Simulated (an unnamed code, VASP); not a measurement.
## One calculation of C, two programs

Contents of POSCAR:

```
C
1.0
    0.0000000000      1.7833700000      1.7833700000
    1.7833700000      0.0000000000      1.7833700000
    1.7833700000      1.7833700000      0.0000000000
C
2
Direct
    0.5000000000      0.5000000000      0.5000000000
    0.7500000000      0.7500000000      0.7500000000
```

Contents of INCAR.step1:

```
SYSTEM = C
PREC = Accurate
ENCUT = 520
EDIFF = 1E-5
ISMEAR = 0
SIGMA = 0.01
LREAL = .False.
LASPH = .True.
NELM = 120
ALGO = Normal
ISIF = 2
LWAVE = .True.
LCHARG = .False.
NBANDS = 11
GGA = PE
GGA_COMPAT = .False.
```

File INCAR.step2:

```
SYSTEM = C
PREC = Accurate
ENCUT = 520
EDIFF = 1E-6
ISMEAR = 0
SIGMA = 0.01
LREAL = .False.
LASPH = .True.
NELM = 120
ALGO = Normal
ISIF = 2
LWAVE = .False.
LCHARG = .False.
GGA = PE
LHFCALC = .True.
AEXX = 0.2
HFSCREEN = 0.20786987370883472
PRECFOCK = Normal
NBANDS = 11
ISTART = 1
GGA_COMPAT = .False.
```

Contents of KPOINTS:

```
Automatic mesh
0
Gamma
  6 6 6
  0 0 0
```

Input for the unnamed code:

```yaml
crystal:
  lattice:
    bravais: fcc
    a: 3.56674
  space_group: 227
  setting:
    origin_choice: 1
  atoms:
    - { symbol: C, position: [0.0, 0.0, 0.5] }
  reduce_to_primitive: true
basis:
  ecutwfc: 550.0
kpoints:
  mp_grid:
    grid: [6, 6, 6]
hamiltonian:
  xc:
    exchange: pbe
    correlation: pbe
    exx:
      coeff: 0.2
      omega: 0.20786987370883472
scf:
  occupations:
    method: fixed
output:
  eigenvalues: true
```

Alike in both runs: task single point; functional PBE-based screened hybrid with a share of 0.2 of exact exchange and HFSCREEN = 0.20786987370883472; k mesh 6 × 6 × 6; no spin polarisation.

|  | VASP | unnamed code |
| --- | --- | --- |
| version | VASP 6.6.1 | unnamed code |
| potentials or method | VASP PAW PBE potentials, release 64 (C), cutoff 520 eV | plane waves, PAW |
| occupations | gaussian, width 0.01 eV | fixed |
| valence electrons in the cell | 8 | 8 |

|  | VASP | unnamed code | unnamed code less VASP |
| --- | --- | --- | --- |
| gap on the k mesh at the Fermi level (eV) | 5.08 | 5.09 | +0.010 |

VASP's potentials were made for PBE, not for PBE-based screened hybrid.

The k mesh is coarse, so the values compare programs but aren't converged.
